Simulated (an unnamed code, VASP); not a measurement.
**One calculation of AlGaN2, two programs**

The input POSCAR:

```
AlGaN2
1.0
    2.9225649673      0.0000000000      0.0000000000
    0.0000000000      2.9225649673      0.0000000000
    0.0000000000      0.0000000000      4.1372295462
Al N Ga
1 2 1
Direct
    0.0000000000      0.0000000000      0.0000000000
    0.0000000000      0.0000000000      0.5000000000
    0.5000000000      0.5000000000      0.0000000000
    0.5000000000      0.5000000000      0.5000000000
```

INCAR.step1

```
SYSTEM = AlGaN2
PREC = Accurate ; ENCUT = 520
ISMEAR = 0 ; SIGMA = 0.01
LREAL = .False. ; LASPH = .True.
NELM = 100 ; NBANDS = 21
GGA = PE ; ALGO = Normal
EDIFF = 1E-4 ; LWAVE = .True.
LCHARG = .False.
```

INCAR.step2

```
SYSTEM = AlGaN2
PREC = Accurate ; ENCUT = 520
EDIFF = 1E-7 ; ISMEAR = 0
SIGMA = 0.01 ; LREAL = .False.
LASPH = .True. ; NELM = 100
ALGO = Normal ; ISIF = 2
LWAVE = .False. ; LCHARG = .True.
METAGGA = R2SCAN ; LMIXTAU = .True.
LELF = .True. ; LVHAR = .True.
NBANDS = 21 ; ISTART = 1
```

Contents of KPOINTS:

```
Automatic mesh
0
Gamma
  8 8 6
  0 0 0
```

Input for the unnamed code:

```yaml
crystal:
  lattice:
    - [2.9225649673, 0.0, 0.0]
    - [0.0, 2.9225649673, 0.0]
    - [0.0, 0.0, 4.1372295462]
  atoms:
    - { symbol: Al, position: [0.0, 0.0, 0.0] }
    - { symbol: "N", position: [0.0, 0.0, 0.5] }
    - { symbol: Ga, position: [0.5, 0.5, 0.5] }
    - { symbol: "N", position: [0.5, 0.5, 0.0] }
kpoints:
  mp_grid: { grid: [8, 8, 6] }
  band_path:
    path:
      - [0.0, 0.0, 0.0]
      - [0.0, 0.5, 0.0]
      - [0.5, 0.5, 0.0]
      - [0.0, 0.0, 0.5]
      - [0.0, 0.5, 0.5]
      - [0.5, 0.5, 0.5]
    npoints: 1
hamiltonian:
  xc: r2scan
scf:
  occupations: { method: fixed }
  n_extra_bands: 5
output:
  forces: true
  stress: true
  eigenvalues: true
```

Alike in both runs: task single point; functional r2SCAN; k mesh 8 × 8 × 6; no spin polarisation.

```csv
,VASP,unnamed code
version,VASP 6.6.1,unnamed code
potentials or method,"VASP PAW PBE potentials, release 64 (Al, N, Ga_d)","plane waves, PAW"
plane-wave cutoff (eV),520,500
occupations,"gaussian, width 0.01 eV",fixed
valence electrons in the cell,26,26
```

The unnamed code gave:

| Quantity | Value |
| --- | --- |
| gap on the k mesh at the Fermi level (eV) | 1.75 |
| pressure (GPa) | 0.0 |

Which values does VASP return?

gap on the k mesh at the Fermi level (eV): 1.72; pressure (GPa): 0.4.

VASP's potentials were made for PBE, not for r2SCAN.

Time and hardware:

- unnamed code: 4.3 s of wall time on 2 threads of an AMD EPYC 7R43 (Zen 3), started by `dft run input.yaml --threads 2 --pin off --max-ram 2211MiB --backend cpu --events-out ev --progress --plain --runs-dir out`.

Each time is that of a single run on a shared host, so it is rough. A time includes anything else that the run computed. The unnamed code was a development build. These times show the scale of the cost.
